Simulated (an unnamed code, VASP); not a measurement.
## Two plane-wave programs on Mg7Se

```
Mg Se
1.0
     3.15000    0.00000    0.00000
    -1.57500    2.72798    0.00000
     0.00000    0.00000   16.30000
Mg Se
7 1
Direct
  0.33333 0.66667 0.37500
  0.00000 0.00000 0.50000
  0.66667 0.33333 0.62500
  0.66667 0.33333 0.87500
  0.00000 0.00000 0.75000
  0.33333 0.66667 0.12500
  0.00000 0.00000 0.25000
  0.00000 0.00000 0.00000
```

Alike in both runs: task relaxation of cell and atoms; functional PBE; k mesh 6 × 6 × 1; occupations gaussian, width 0.2 eV; no spin polarisation.

|  | VASP | unnamed code |
| --- | --- | --- |
| version | VASP 6.6.1 | unnamed code |
| potentials or method | VASP PAW PBE potentials, release 64 (Mg, Se), cutoff 600 eV | scalar-relativistic, plane waves, PAW |
| valence electrons in the cell | 20 | 86 |

|  | VASP | unnamed code | unnamed code less VASP |
| --- | --- | --- | --- |
| gap on the k mesh at the Fermi level, each at its own relaxed structure (eV) | none | none | - |
| relaxed volume (Å³/atom) | 24.12 | 23.94 | -0.179 |
| relaxed cell length with the largest relative difference (Å) | 3.542 | 3.527 | -0.0150 |

A gap of «none» marks a metal or a gap that the smearing closes. VASP's potentials hold 20 valence electrons a cell and the unnamed code's 86, so a difference there can come from the potentials and not from the codes.

The k mesh is coarse, so the values compare programs but aren't converged. Noted on VASP's run: the volume moved by over 15 %.

Cost of the runs:

- unnamed code: 13 s of wall time on 1 thread of an Intel Xeon 6975P-C (Granite Rapids), started by `dft run input.yaml --threads 1 --pin off --max-ram 2560MiB --backend cpu --events-out ev --progress --plain --runs-dir out`.

Each run was timed once on a shared host, so it is rough. The unnamed code's time covers its whole relaxation, of 6 steps. The unnamed code was a development build. These times show the scale of the cost.
